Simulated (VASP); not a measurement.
A run of VASP 6.6.1 is set up as follows.

INCAR

```
  PREC = Accurate
  ENCUT = 520
  EDIFF = 1E-6
  ISMEAR = 0
  SIGMA = 0.1
  LREAL = False
  LASPH = True
  NELM = 60
  ALGO = Normal
  ISIF = 2
  LWAVE = False
  LCHARG = True
  GGA = PE
  LELF = True
  LVHAR = True
  NBANDS = 45
```

Contents of KPOINTS:

```
Automatic mesh
0
Gamma
  4 4 2
```

Contents of POSCAR:

```
Ca2ScC
1.0
    7.6666770735      0.0000000000      0.0000000000
    0.0000000000      7.6666770735      0.0000000000
    0.0000000000      0.0000000000      4.1299488070
Ca Sc C
4 2 2
Direct
    0.2045817989      0.5000000000      0.5000000000
    0.5000000000      0.2045817989      0.0000000000
    0.7954182011      0.5000000000      0.5000000000
    0.5000000000      0.7954182011      0.0000000000
    0.0000000000      0.0000000000      0.2500000000
    0.0000000000      0.0000000000      0.7500000000
    0.5000000000      0.5000000000      0.0000000000
    0.5000000000      0.5000000000      0.5000000000
```

Potentials or basis: VASP PAW PBE potentials, release 64 (Ca_sv, Sc_sv, C).

Command:

```bash
$ cat potpaw_PBE.64/Ca_sv/POTCAR potpaw_PBE.64/Sc_sv/POTCAR potpaw_PBE.64/C/POTCAR > POTCAR
$ mpirun -np 1 vasp_std > vasp.out
```

Problem. Estimate the band gap on the k mesh.

Solution. Zero (bands 35 and 36 overlap by 0.93 eV).

Problem. What does it give for the pressure?

Solution. 0.5 GPa.

Problem. What does it give for the largest force?

Solution. 0.017 eV/Å.

Forces in eV/Å, atoms in the order of the input:
```
Ca  -0.017  0.000  0.000
Ca   0.000 -0.017  0.000
Ca   0.017  0.000  0.000
Ca   0.000  0.017  0.000
Sc   0.000  0.000  0.000
Sc   0.000  0.000  0.000
C    0.000  0.000  0.000
C    0.000  0.000  0.000
```

Caveat: the k points lie up to 0.76 Å⁻¹ apart, too coarse for converged energies and pressures of a metal; atoms lie so close that the PAW spheres overlap strongly, which falsifies energies and pressures.

Cost: the PBE single point behind this (8 atoms in its input) took 1.7 min on one MPI rank of Intel Xeon 6975P-C (Granite Rapids). The host was shared, so the time is rough.
